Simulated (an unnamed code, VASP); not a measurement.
One calculation of InSb, two programs

```
In Sb
1.0
     6.07693    0.00010   -0.00038
     0.00010    6.15194   -0.00139
    -0.00020   -0.00075    3.07404
In Sb
2 2
Cartesian
  0.0877 -0.0711 -0.1044
  3.1285 3.0065 2.9257
  0.0909 3.0049 0.5525
  3.1253 -0.0698 2.2655
```

Alike in both runs: functional PBE; k mesh 4 × 4 × 6; occupations gaussian, width 0.1 eV; no spin polarisation.

The unnamed code relaxed the structure, and its values are those at the end. VASP's run is a single point on that final structure, the one shown.

```csv
,VASP,unnamed code
version,VASP 6.6.1,unnamed code
potentials or method,"VASP PAW PBE potentials, release 64 (In_d, Sb), cutoff 520 eV","scalar-relativistic, plane waves, PAW"
valence electrons in the cell,36,56
```

```tsv
	VASP	unnamed code	unnamed code less VASP
gap on the k mesh at the Fermi level (eV)	none	none	-
pressure (GPa)	0.0	0.0	+0.04
```

A gap of «none» marks a metal or a gap that the smearing closes. With one functional, cell and mesh, what is left measures potentials, basis and numerics. VASP's potentials hold 36 valence electrons a cell and the unnamed code's 56, so a difference there can come from the potentials and not from the codes.

Neither program's run includes spin-orbit coupling.

Cost of the runs:

- unnamed code: 162 s of wall time on 1 thread of an Intel Xeon at 2.7 GHz, started by `dft run input.yaml --threads 1 --pin off --max-ram 2560MiB --backend cpu --events-out ev --progress --plain --runs-dir out`.

Each run was timed once on a shared host, so it is rough. The unnamed code's time covers its whole relaxation, of 9 steps. The unnamed code was a development build.
